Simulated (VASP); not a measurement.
Ag: single point with r2SCAN

Crystal: Ag.

```
CELL_PARAMETERS angstrom
0.00000 2.12482 2.12482
2.12482 0.00000 2.12482
2.12482 2.12482 0.00000
ATOMIC_POSITIONS crystal
Ag 0.00000 0.00000 0.00000
```

This cell differs from its parent crystal: strain +0.040 along x and y, +0.040 along z.

* Program: VASP 6.6.1
* Task: single point
* Functional: r2SCAN
* Potentials or basis: VASP PAW PBE potentials, release 64 (Ag)
* Cutoff: 520 eV
* k mesh: 20 × 20 × 20
* Occupations: gaussian, width 0.15 eV
* Spin: no spin polarisation
* Dipole correction: no
* Further INCAR settings: ALGO = Normal; EDIFF = 1e-06; NBANDS = 12

| Property | Result |
| --- | --- |
| Pressure | -8.0 GPa |
| Band gap on the k mesh | zero (an odd number of electrons rules out a gap without spin polarisation) |

Levels at points of the mesh, in eV from the Fermi level:
```
           k point  band 2  band 3  band 4  band 5  band 6  band 7  band 8  band 9  band 10  band 11
(0.00, 0.00, 0.00)   -4.78   -4.78   -4.78   -3.93   -3.93   16.28   19.26   19.26    19.26    23.97
(0.50, 0.00, 0.00)   -4.79   -4.79   -3.27   -3.27   -0.05    3.04   15.51   17.28    17.28    21.86
(0.50, 0.50, 0.00)   -6.02   -3.30   -3.09   -3.09    1.80    6.04   10.46   10.46    16.26    16.29
```

Wall time 85 s on 1 thread of Intel(R) Xeon(R) Platinum 8488C (Sapphire Rapids), on a shared host, peak memory 0.19 GiB.

Caveat: the cell differs from its parent crystal (strain +0.040 along x and y, +0.040 along z); the cell stands under tension; the PAW data sets were made with another functional, which shifts forces and pressure a little.
